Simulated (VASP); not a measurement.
Set up this calculation in VASP 6.6.1, as the native input.

```yaml
Task: single point
Functional: r2SCAN
Potentials_or_basis: VASP PAW PBE potentials, release 64 (Cr_pv)
Cutoff: 520 eV
k_mesh: 15 × 15 × 15
Occupations: gaussian, width 0.1 eV
Spin: no spin polarisation
Dipole_correction: no
Further_INCAR_settings: ALGO = Normal; EDIFF = 1e-06; NBANDS = 12
```

The system is Cr.

```
Cr
1.0
    -1.41496    1.41496    1.41496
     1.41496   -1.41496    1.41496
     1.41496    1.41496   -1.41496
Cr
1
Direct
  0.00000 0.00000 0.00000
```

The input as run:

POSCAR

```
Cr
1.0
   -1.4149597590      1.4149597590      1.4149597590
    1.4149597590     -1.4149597590      1.4149597590
    1.4149597590      1.4149597590     -1.4149597590
Cr
1
Direct
    0.0000000000      0.0000000000      0.0000000000
```

INCAR.step1

```
ALGO     = Normal         # electronic algorithm
EDIFF    = 1E-4           # SCF threshold, eV
ENCUT    = 520            # plane-wave cutoff, eV
GGA      = PE             # functional
ISMEAR   = 0              # smearing method
LASPH    = T              # aspherical terms in the spheres
LCHARG   = F              # write CHGCAR
LREAL    = F              # projectors in reciprocal space
LWAVE    = T              # write WAVECAR
NBANDS   = 12             # bands
NELM     = 60             # most SCF steps
PREC     = Accurate       # precision mode
SIGMA    = 0.1            # smearing width, eV
```

INCAR.step2

```
ALGO     = Normal         # electronic algorithm
EDIFF    = 1E-6           # SCF threshold, eV
ENCUT    = 520            # plane-wave cutoff, eV
ISIF     = 2              # what is computed and relaxed
ISMEAR   = 0              # smearing method
ISTART   = 1            
LASPH    = T              # aspherical terms in the spheres
LCHARG   = F              # write CHGCAR
LMIXTAU  = T            
LREAL    = F              # projectors in reciprocal space
LWAVE    = F              # write WAVECAR
METAGGA  = R2SCAN         # meta-GGA
NBANDS   = 12             # bands
NELM     = 60             # most SCF steps
PREC     = Accurate       # precision mode
SIGMA    = 0.1            # smearing width, eV
```

KPOINTS

```
k-points
0
Gamma
  15 15 15
```

Potentials or basis: VASP PAW PBE potentials, release 64 (Cr_pv).

The run is started by

```console
$ cat potpaw_PBE.64/Cr_pv/POTCAR > POTCAR
$ cp INCAR.step1 INCAR
$ mpirun -np 1 vasp_std > vasp.out
$ cp INCAR.step2 INCAR
$ mpirun -np 1 vasp_std > vasp.out
```

It gave:

```
Pressure               : 0.6 GPa
Band gap on the k mesh : zero (band 6 reaches 13.62 eV, above the bottom of band 7 at 10.20 eV)
```

Caveat: the PAW data sets were made with another functional, which shifts forces and pressure a little; the run has no spin polarisation.

It took 39 s on 1 thread of Intel Xeon 6975P-C (shared host), peak memory 0.13 GiB.
